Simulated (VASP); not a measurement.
# Ni (Im-3m) in VASP: single point with LDA

Aim: the single point of Ni with LDA.

All numbers are computed with VASP 6.6.1; they aren't measurements. Logs are shortened: lines on timing, memory, paths and dates and some standing lists are left out, and cuts for length are marked.

## Step 1: The cell of the first run

The structure is cubic, space group Im-3m (No. 229). The conventional cell has a = 2.718 Å, b = 2.718 Å, c = 2.718 Å, α = 90.00°, β = 90.00°, γ = 90.00°. Within 3.1 Å of Ni (site symmetry m-3m) lie 14 Ni at 2.35 to 2.72 Å.

This isn't the form of Ni at room conditions, which is fcc.

## Step 2: Single point, LDA

File INCAR:

```
ALGO     = Fast           # electronic algorithm
EDIFF    = 1E-6           # SCF threshold, eV
ENCUT    = 520            # plane-wave cutoff, eV
GGA      = CA             # functional
ISIF     = 2              # what is computed and relaxed
ISMEAR   = 0              # smearing method
LASPH    = T              # aspherical terms in the spheres
LCHARG   = T              # write CHGCAR
LELF     = T              # ELF
LREAL    = F              # projectors in reciprocal space
LVHAR    = T            
LWAVE    = F              # write WAVECAR
NBANDS   = 17             # bands
NELM     = 60             # most SCF steps
PREC     = Accurate       # precision mode
SIGMA    = 0.15           # smearing width, eV
```

File KPOINTS:

```
k-points
0
Gamma
  20 20 12
```

File POSCAR:

```
Ni
1.0
   -1.3590661858      1.3590661858      1.3590661858
    1.3590661858     -1.3590661858      1.3590661858
    2.7181323716      2.7181323716      0.0000000000
Ni
2
Direct
    0.0000000000      0.0000000000      0.0000000000
    0.5000000000      0.5000000000      0.5000000000
```

Potentials or basis: VASP PAW LDA potentials, release 64 (Ni).

The run is started by

```bash
cat potpaw_LDA.64/Ni/POTCAR > POTCAR
mpirun -np 1 vasp_std > vasp.out
```

OUTCAR:

```text
EDIFF = 1E-6
   ENCUT = 520
   GGA = CA
   ISIF = 2
   ISMEAR = 0
   LASPH = T
   LREAL = F
   NELM = 60
   PREC = Accurate

 ion  position               nearest neighbor table
   1  0.000  0.000  0.000-   2 2.35   2 2.35   2 2.35   2 2.35   2 2.72   2 2.72   2 2.72   2 2.72

   2  0.500  0.500  0.500-   1 2.35   1 2.35   1 2.35   1 2.35   1 2.72   1 2.72   1 2.72   1 2.72

  LATTYP: Found a base centered orthorhombic cell.
 ALAT       =     2.7181323716
 B/A-ratio  =     1.4142135624
 C/A-ratio  =     1.4142135624

  Lattice vectors:

 A1 = (  -1.3590661858,   1.3590661858,   1.3590661858)
 A2 = (   1.3590661858,  -1.3590661858,   1.3590661858)
 A3 = (   2.7181323716,   2.7181323716,   0.0000000000)

Analysis of symmetry for initial positions (statically):
=====================================================================
 Subroutine PRICEL returns following result:

  LATTYP: Found a body centered cubic cell.
 ALAT       =     2.7181323716

  Lattice vectors:

 A1 = (  -1.3590661858,   1.3590661858,  -1.3590661858)
 A2 = (  -1.3590661858,  -1.3590661858,   1.3590661858)
 A3 = (   1.3590661858,   1.3590661858,   1.3590661858)

   2 primitive cells build up your supercell.

 Routine SETGRP: Setting up the symmetry group for a
 base centered orthorhombic supercell.

 Subroutine GETGRP returns: Found  8 space group operations
 (whereof  8 operations were pure point group operations)
 out of a pool of  8 trial point group operations.

The static configuration has the point symmetry D_2h.

Analysis of symmetry for dynamics (positions and initial velocities):
=====================================================================
 Subroutine PRICEL returns following result:

  LATTYP: Found a body centered cubic cell.
 ALAT       =     2.7181323716

  Lattice vectors:

 A1 = (  -1.3590661858,   1.3590661858,  -1.3590661858)
 A2 = (  -1.3590661858,  -1.3590661858,   1.3590661858)
 A3 = (   1.3590661858,   1.3590661858,   1.3590661858)

   2 primitive cells build up your supercell.

 Routine SETGRP: Setting up the symmetry group for a
 base centered orthorhombic supercell.

 Subroutine GETGRP returns: Found  8 space group operations
 (whereof  8 operations were pure point group operations)
 out of a pool of  8 trial point group operations.

[... 94 lines left out ...]
   LSORBIT =      F    spin-orbit coupling
   LASPH  =      T    aspherical Exc in radial PAW
   ENCUT  =  520.0 eV  38.22 Ry    6.18 a.u.   4.38  4.38  7.15*2*pi/ulx,y,z
   NELM   =     60;   NELMIN=  2; NELMDL= -5     # of ELM steps
   EDIFF  = 0.1E-05   stopping-criterion for ELM
   LREAL  =      F    real-space projection
   EDIFFG = 0.1E-04   stopping-criterion for IOM
   NSW    =      0    number of steps for IOM
   IBRION =     -1    ionic relax: 0-MD 1-quasi-New 2-CG
   NFREE  =      0    steps in history (QN), initial steepest desc. (CG)
   ISIF   =      2    stress and relaxation
   ISYM   =      2    0-nonsym 1-usesym 2-fastsym
   POTIM  = 0.5000    time-step for ionic-motion
   TEBEG  =    0.0;   TEEND  =   0.0 temperature during run
   PSTRESS=    0.0 pullay stress
   NELECT =      20.0000    total number of electrons
   NUPDOWN=      -1.0000    fix difference up-down
   EMIN   =  10.00;   EMAX   =-10.00  energy-range for DOS
   EFERMI =   0.00;   METHOD = LEGACY
   ISMEAR =     0;   SIGMA  =   0.15  broadening in eV -4-tet -1-fermi 0-gaus
   EFERMI_NEDOS =   21; number of points for ismear=-14 and -15
   IALGO  =     68    algorithm
   IMIX   =      4    mixing-type and parameters
     AMIX     =   0.40;   BMIX     =  1.00
     AMIX_MAG =   1.60;   BMIX_MAG =  1.00
  volume/ion in A,a.u.               =      10.04        67.76
  Fermi-wavevector in a.u.,A,eV,Ry     =   1.634861  3.089440 36.365260  2.672771
  Thomas-Fermi vector in A             =   2.726430
   LORBIT       =      0    0 simple, 1 ext, 2 COOP (PROOUT), +10 PAW based schemes
   GGA     = CA    functional components
   LHFCALC =     F    Hartree Fock is set to
   AEXX    =    0.0000 exact exchange contribution
   IVDW    =     0    specifies the selected vdW correction
   LEPSILON=     F    determine dielectric tensor
   LRPA    =     F    only Hartree local field effects (RPA)
 non-spin polarized calculation
 RMM-DIIS sequential band-by-band and
 Gauss-broadening in eV      SIGMA  =   0.15
  energy-cutoff  :      520.00
  volume of cell :       20.08
 maximum number of plane-waves:       554
 NGX is ok and might be reduce to    18
   NGX =  9   NGY =  9   NGZ = 15

 number of electron      20.0000003 magnetization

 Free energy of the ion-electron system (eV)
  ---------------------------------------------------
  ext. energy  EPLUGINS =         0.00000000
  ---------------------------------------------------
  free energy    TOTEN  =       -12.98269530 eV

  energy without entropy =      -12.94261553  energy(sigma->0) =      -12.96265541

 E-fermi :  10.0464     XC(G=0): -14.0920

 val. band max:       10.0446992369   @ k =   0.5000   0.3500   0.4167
 cond. band min:      10.0469763156   @ k =  -0.4000   0.4000   0.5000
 fundamental gap:      0.0022770787
 Fermi energy:        10.0463690894

 k-point     1 :       0.0000    0.0000    0.0000
  band No.  band energies     occupation
      1       0.6926      2.00000
      2       5.2084      2.00000
      3       6.8383      2.00000
      4       7.9043      2.00000
      5       7.9050      2.00000
      6       7.9055      2.00000
[... 457 lines left out ...]
      4       7.0197      2.00000
      5       7.2724      2.00000
      6       7.2739      2.00000
[... 9 lines left out ...]
     16      27.8503      0.00000
     17      31.4021      0.00000

 [... further k-points ...]

------------------------ aborting loop because EDIFF is reached ----------------------------------------

  FORCE on cell =-STRESS in cart. coord.  units (eV):
  Direction    XX          YY          ZZ          XY          YZ          ZX
  --------------------------------------------------------------------------------------
  -------------------------------------------------------------------------------------
  Total        0.0114195      0.0114195      0.0083188     -0.0000129     -0.0000000     -0.0000000
  in kB        0.9110567      0.9110567      0.6636773     -0.0010310     -0.0000000     -0.0000000
  external PRESSURE =       0.8285969 kB  Pullay stress =       0.0000000 kB

 VOLUME and BASIS-vectors are now :
 -----------------------------------------------------------------------------
  energy-cutoff  :      520.00
  volume of cell :       20.08
      direct lattice vectors                 reciprocal lattice vectors
    -1.359066186  1.359066186  1.359066186    -0.183949835  0.183949835  0.367899669
     1.359066186 -1.359066186  1.359066186     0.183949835 -0.183949835  0.367899669
     2.718132372  2.718132372  0.000000000     0.183949835  0.183949835  0.000000000

 POSITION                                       TOTAL-FORCE (eV/Angst)
 -----------------------------------------------------------------------------------
      0.00000      0.00000      0.00000        -0.000000      0.000000     -0.000000
      1.35907      1.35907      1.35907         0.000000     -0.000000      0.000000
 -----------------------------------------------------------------------------------
    total drift:                               -0.000000      0.000000     -0.000000

  FREE ENERGIE OF THE ION-ELECTRON SYSTEM (eV)
  ---------------------------------------------------
  free  energy   TOTEN  =       -12.9826952971 eV

  energy  without entropy=      -12.9426155303  energy(sigma->0) =      -12.96265541
```

stdout:

```text
POSCAR found type information on POSCAR Ni
 POSCAR found :  1 types and       2 ions
 scaLAPACK will be used
 LDA part: xc-table for (Slater(with rela. corr.)+CA(PZ))
 , standard interpolation
 POSCAR, INCAR and KPOINTS ok, starting setup
 FFT: planning ... GRIDC
 FFT: planning ... GRID_SOFT
 FFT: planning ... GRID
 WAVECAR not read
 entering main loop
WARNING in EDDRMM: call to ZHEGV failed, returncode =   8  4     16
WARNING in EDDRMM: call to ZHEGV failed, returncode =   8  4     16
WARNING in EDDRMM: call to ZHEGV failed, returncode =   8  4     16
```

Wall time 2.9 min (1 thread of AMD EPYC 7R13 (Zen 3), shared host); peak memory 0.27 GiB.

Results:

- Free energy: -12.9827 eV
- Pressure: 0.1 GPa
- Band gap on the k mesh: zero (bands 10 and 11 overlap by 1.01 eV)

Levels at points of the mesh, in eV from the Fermi level:
| k point | band 7 | band 8 | band 9 | band 10 | band 11 | band 12 | band 13 | band 14 |
| --- | --- | --- | --- | --- | --- | --- | --- | --- |
| (0.00, 0.00, 0.00) | -0.66 | -0.60 | -0.60 | -0.42 | 0.27 | 0.45 | 7.37 | 19.91 |
| (0.50, 0.00, 0.00) | -0.78 | -0.78 | -0.33 | -0.33 | 2.29 | 2.29 | 11.52 | 11.52 |
| (0.50, 0.50, 0.00) | 0.20 | 0.20 | 0.20 | 0.27 | 0.46 | 7.37 | 10.34 | 10.34 |
| (0.00, 0.00, 0.50) | -0.96 | -0.96 | -0.84 | -0.84 | -0.53 | -0.53 | 16.72 | 16.72 |
| (0.50, 0.00, 0.50) | -0.42 | -0.42 | 0.27 | 0.27 | 0.46 | 0.46 | 7.37 | 7.37 |
| (0.50, 0.50, 0.50) | -1.14 | -1.14 | 0.33 | 0.33 | 5.27 | 5.27 | 7.99 | 7.99 |

Caveat: the run has no spin polarisation. Spin polarisation is off, so any magnetic state and its effect on volume and gap are missing.
